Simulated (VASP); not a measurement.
# CrB6 (R-3m) in VASP: relaxation of cell and atoms with PBE

Aim: the relaxation of cell and atoms of CrB6 with PBE.

Program: VASP 6.6.1. These are calculated values, not measurements. Logs are shortened: lines on timing, memory, paths and dates and some standing lists are left out, and cuts for length are marked.

### Step 1. The cell of the first run

Symmetry: R-3m, No. 166, trigonal system. The conventional cell has a = 3.636 Å, b = 3.636 Å, c = 13.543 Å, α = 90.00°, β = 90.00°, γ = 120.00°. Within 2.5 Å of Cr (site symmetry -3m) lie 12 B at 1.82 to 2.49 Å. B (site symmetry 2/m) has 2 Cr at 1.82 Å and 8 B at 1.82 to 2.49 Å within 2.5 Å. Within 2.5 Å of B (site symmetry 2/m) lie 8 B at 1.82 to 2.49 Å and 2 Cr at 2.49 Å.

The cell was generated, and may not be a known phase.

### Step 2. Relaxation of cell and atoms, PBE, collinear spin, ferromagnetic start

INCAR

```
SYSTEM = CrB6
ALGO     = Normal         ! electronic algorithm
EDIFF    = 1E-7           ! SCF threshold, eV
EDIFFG   = -0.04          ! ionic threshold
ENCUT    = 500            ! plane-wave cutoff, eV
GGA      = PE             ! functional
GGA_COMPAT= .False.      
IBRION   = 2              ! ionic algorithm
ISIF     = 3              ! what is computed and relaxed
ISMEAR   = 0              ! smearing method
ISPIN    = 2              ! spin polarisation
LASPH    = .True.         ! aspherical terms in the spheres
LCHARG   = .False.        ! write CHGCAR
LMAXMIX  = 4              ! l up to which the mixer works
LORBIT   = 11             ! projections on sites
LREAL    = .False.        ! projectors in reciprocal space
LWAVE    = .False.        ! write WAVECAR
MAGMOM   = 3 0 0 0 0 0 0  ! initial moments
NELM     = 200            ! most SCF steps
NELMIN   = 4            
NSW      = 90             ! ionic steps
PREC     = Accurate       ! precision mode
SIGMA    = 0.1            ! smearing width, eV
```

KPOINTS

```
k-points
0
Gamma
  6 6 6
  0 0 0
```

POSCAR

```
CrB6
1.0
    1.8179692800      1.0496050500      4.5143503700
   -1.8179692800      1.0496050500      4.5143503700
    0.0000000000     -2.0992101100      4.5143503700
Cr B
1 6
Direct
    0.0000000000      0.0000000000      0.0000000000
    0.5000000000      0.5000000000      0.0000000000
    0.0000000000      0.5000000000      0.5000000000
    0.5000000000      0.0000000000      0.5000000000
    0.0000000000      0.0000000000      0.5000000000
    0.5000000000      0.0000000000      0.0000000000
    0.0000000000      0.5000000000      0.0000000000
```

Potentials or basis: VASP PAW PBE potentials, release 64 (Cr_pv, B).

On the command line:

```sh
$ cat potpaw_PBE.64/Cr_pv/POTCAR potpaw_PBE.64/B/POTCAR > POTCAR
$ mpirun -np 1 vasp_std > vasp.out
```

OUTCAR:

```text
SYSTEM = CrB6
   EDIFF = 1E-7
   EDIFFG = -0.04
   ENCUT = 500
   GGA = PE
   IBRION = 2
   ISIF = 3
   ISMEAR = 0
   ISPIN = 2
   LASPH = .True.
   LORBIT = 11
   LREAL = .False.
   NELM = 200
   NELMIN = 4
   NSW = 90
   PREC = Accurate

 ion  position               nearest neighbor table
   1  0.000  0.000  0.000-   2 1.82   2 1.82   3 1.82   3 1.82   4 1.82   4 1.82   7 2.49   6 2.49
                             7 2.49   6 2.49   5 2.49   5 2.49
   2  0.500  0.500  0.000-   1 1.82   1 1.82   3 1.82   4 1.82   4 1.82   3 1.82
   3  0.000  0.500  0.500-   4 1.82   4 1.82   1 1.82   1 1.82   2 1.82   2 1.82
   4  0.500  0.000  0.500-   3 1.82   3 1.82   2 1.82   1 1.82   1 1.82   2 1.82
   5  0.000  0.000  0.500-   6 1.82   7 1.82   7 1.82   6 1.82   1 2.49   1 2.49
   6  0.500  0.000  0.000-   7 1.82   7 1.82   5 1.82   5 1.82   1 2.49   1 2.49
   7  0.000  0.500  0.000-   6 1.82   6 1.82   5 1.82   5 1.82   1 2.49   1 2.49

  LATTYP: Found a trigonal (rhomboedric) cell.
 ALAT       =     4.9785582579
 COS(alpha) =     0.7333166579

  Lattice vectors:

 A1 = (   1.8179692800,   1.0496050500,   4.5143503700)
 A2 = (  -1.8179692800,   1.0496050500,   4.5143503700)
 A3 = (   0.0000000000,  -2.0992101100,   4.5143503700)

Analysis of symmetry for initial positions (statically):
=====================================================================
 Subroutine PRICEL returns:
 Original cell was already a primitive cell.

 Routine SETGRP: Setting up the symmetry group for a
 trigonal (rhombohedral) supercell.

 Subroutine GETGRP returns: Found 12 space group operations
 (whereof 12 operations were pure point group operations)
 out of a pool of 12 trial point group operations.

The static configuration has the point symmetry D_3d.

Analysis of symmetry for dynamics (positions and initial velocities):
=====================================================================
 Subroutine PRICEL returns:
 Original cell was already a primitive cell.

 Routine SETGRP: Setting up the symmetry group for a
 trigonal (rhombohedral) supercell.

 Subroutine GETGRP returns: Found 12 space group operations
 (whereof 12 operations were pure point group operations)
 out of a pool of 12 trial point group operations.

The dynamic configuration has the point symmetry D_3d.

Analysis of structural, dynamic, and magnetic symmetry:
=====================================================================
 Subroutine PRICEL returns:
 Original cell was already a primitive cell.

 Routine SETGRP: Setting up the symmetry group for a
 trigonal (rhombohedral) supercell.

 Subroutine GETGRP returns: Found 12 space group operations
 (whereof 12 operations were pure point group operations)
 out of a pool of 12 trial point group operations.

[... 154 lines left out ...]

 Free energy of the ion-electron system (eV)
  ---------------------------------------------------
  ext. energy  EPLUGINS =         0.00000000
  ---------------------------------------------------
  free energy    TOTEN  =       -42.75216046 eV

  energy without entropy =      -42.73162176  energy(sigma->0) =      -42.74189111

------------------------ aborting loop because EDIFF is reached ----------------------------------------

  FORCE on cell =-STRESS in cart. coord.  units (eV):
  Direction    XX          YY          ZZ          XY          YZ          ZX
  --------------------------------------------------------------------------------------
  -------------------------------------------------------------------------------------
  Total       21.3031789     21.3031789     -4.8635619      0.0000000      0.0000000     -0.0000000
  in kB      660.3832218    660.3832220   -150.7669189      0.0000000      0.0000001     -0.0000000
  external PRESSURE =     389.9998416 kB  Pullay stress =       0.0000000 kB
[... 108 lines left out ...]
  FREE ENERGIE OF THE ION-ELECTRON SYSTEM (eV)
  ---------------------------------------------------
  free  energy   TOTEN  =       -44.2525488362 eV

  energy  without entropy=      -44.2327336295  energy(sigma->0) =      -44.24264123

 E-fermi :  10.3641     XC(G=0): -13.0887

 val. band max:       10.3468605416   @ k =  -0.3333   0.3333   0.1667
 cond. band min:      10.3646767707   @ k =  -0.1667   0.3333   0.1667
 fundamental gap:      0.0178162291
 Fermi energy:        10.3640992362

 spin component 1

 k-point     1 :       0.0000    0.0000    0.0000
  band No.  band energies     occupation
      1     -33.1252      1.00000
      2     -33.1139      1.00000
      3     -33.1139      1.00000
      4      -6.4330      1.00000
      5       0.7101      1.00000
      6       3.4405      1.00000
[... 1145 lines left out ...]
     20      14.9268      0.00000
     21      16.3068      0.00000

 [... further k-points ...]

[... ionic steps 4 to 8 ...]

--------------------------------------- Ionic step        9  -------------------------------------------

 number of electron      29.9999998 magnetization       0.0000000

 number of electron      29.9999998 magnetization      -0.0000000
[... 83 lines left out ...]
 number of electron      29.9999997 magnetization       0.0000000

 number of electron      29.9999997 magnetization      -0.0000000

 Free energy of the ion-electron system (eV)
  ---------------------------------------------------
  ext. energy  EPLUGINS =         0.00000000
  ---------------------------------------------------
  free energy    TOTEN  =       -45.63421124 eV

  energy without entropy =      -45.62489986  energy(sigma->0) =      -45.62955555

 E-fermi :   9.4243     XC(G=0): -12.7250

 val. band max:        9.3572419617   @ k =  -0.3333   0.5000   0.3333
 cond. band min:       9.4435596746   @ k =   0.5000   0.0000   0.0000
 fundamental gap:      0.0863177128
 Fermi energy:         9.4242814061

 spin component 1

 k-point     1 :       0.0000    0.0000    0.0000
  band No.  band energies     occupation
      1     -34.1273      1.00000
      2     -34.1218      1.00000
      3     -34.1218      1.00000
      4      -6.6594      1.00000
      5       0.4044      1.00000
      6       2.0436      1.00000
[... 1181 lines left out ...]
  FREE ENERGIE OF THE ION-ELECTRON SYSTEM (eV)
  ---------------------------------------------------
  free  energy   TOTEN  =       -45.6342112376 eV

  energy  without entropy=      -45.6248998598  energy(sigma->0) =      -45.62955555

 reached required accuracy - stopping structural energy minimisation

 total charge

# of ion       s       p       d       tot
------------------------------------------
    1        0.413   6.638   4.902  11.953
    2        0.665   1.127   0.000   1.792
    3        0.665   1.127   0.000   1.792
    4        0.665   1.127   0.000   1.792
    5        0.642   1.120   0.000   1.762
    6        0.642   1.120   0.000   1.762
    7        0.642   1.120   0.000   1.762
--------------------------------------------------
tot          4.332  13.381   4.902  22.615

 magnetization (x)

# of ion       s       p       d       tot
------------------------------------------
    1       -0.000   0.000  -0.000   0.000
    2       -0.000   0.000   0.000   0.000
    3       -0.000   0.000   0.000   0.000
    4       -0.000   0.000   0.000   0.000
    5       -0.000  -0.000   0.000  -0.000
    6       -0.000  -0.000   0.000  -0.000
    7       -0.000  -0.000   0.000  -0.000
--------------------------------------------------
tot         -0.000   0.000  -0.000   0.000
```

CONTCAR:

```text
CrB6
   1.00000000000000
     2.0227015365177166    1.1678072738783427    3.5261411430009466
    -2.0227015365177166    1.1678072738783427    3.5261411430009466
     0.0000000000000000   -2.3356145565071693    3.5261411424122273
  Cr              B
     1     6
Direct
     0.0000000000000000    0.0000000000000000    0.0000000000000000
     0.5000000000000000    0.5000000000000000    1.0000000000000000
     0.0000000000000000    0.5000000000000000    0.5000000000000000
     0.5000000000000000    0.0000000000000000    0.5000000000000000
     0.0000000000000000    1.0000000000000000    0.5000000000000000
     0.5000000000000000    0.0000000000000000    1.0000000000000000
     0.0000000000000000    0.5000000000000000    0.0000000000000000

  0.00000000E+00  0.00000000E+00  0.00000000E+00
  0.00000000E+00  0.00000000E+00  0.00000000E+00
  0.00000000E+00  0.00000000E+00  0.00000000E+00
  0.00000000E+00  0.00000000E+00  0.00000000E+00
  0.00000000E+00  0.00000000E+00  0.00000000E+00
  0.00000000E+00  0.00000000E+00  0.00000000E+00
  0.00000000E+00  0.00000000E+00  0.00000000E+00
```

It took 21 min on 1 thread of Oxide Virtual Turin-like, shared host; peak memory 0.25 GiB.

What came out:

```
Free energy                                           : -45.6342 eV
Relaxed volume                                        : 7.14 Å³/atom
Relaxed cell                                          : a = 4.230 Å, b = 4.230 Å, c = 4.230 Å, α = 57.14°, β = 57.14°, γ = 57.14°
Space group after relaxing (to 0.1 Å)                 : R-3m (No. 166)
Energy gained by relaxing                             : 411.7 meV/atom
Ionic steps                                           : 11
Pressure after relaxing                               : -0.2 GPa
Band gap on the k mesh                                : zero (filled and empty bands overlap)
Net moment                                            : 0.00 μB per cell
Valence electrons inside the program's atomic spheres : Cr 11.95; B 1.79, 1.76 (each value once)
```

Step by step:
| step | energy change (eV) | largest force (eV/Å) | pressure (GPa) | volume (Å³) |
| --- | --- | --- | --- | --- |
| 1 | 0.0000 | 0.0000 | 39.00 | 51.68 |
| 2 | -0.6008 | 0.0000 | -34.97 | 65.70 |
| 3 | -1.5004 | 0.0000 | -11.79 | 58.95 |
| 4 | -2.1280 | 0.0000 | -11.57 | 55.92 |
| 5 | -2.6007 | 0.0000 | 24.34 | 46.14 |
| 6 | -2.8613 | 0.0000 | 1.38 | 49.98 |
| 7 | -2.8680 | 0.0000 | 4.35 | 49.30 |
| 8 | -2.8684 | 0.0000 | 3.42 | 49.50 |
| 9 | -2.8764 | 0.0000 | -3.15 | 50.50 |
| 10 | -2.8809 | 0.0000 | -0.74 | 50.12 |
| 11 | -2.8821 | 0.0000 | -0.18 | 49.98 |

Final structure:
```
CELL_PARAMETERS angstrom
2.02270 1.16781 3.52614
-2.02270 1.16781 3.52614
0.00000 -2.33561 3.52614
ATOMIC_POSITIONS crystal
Cr 0.00000 0.00000 0.00000
B 0.50000 0.50000 0.00000
B 0.00000 0.50000 0.50000
B 0.50000 0.00000 0.50000
B 0.00000 0.00000 0.50000
B 0.50000 0.00000 0.00000
B 0.00000 0.50000 0.00000
```

Caveat: the moments typed at the start vanished in this run; a cell axis changed by over 15 % at a fixed basis, so the end point is rough.

The gap in the log of VASP goes by the Fermi energy; the results here count the filled bands.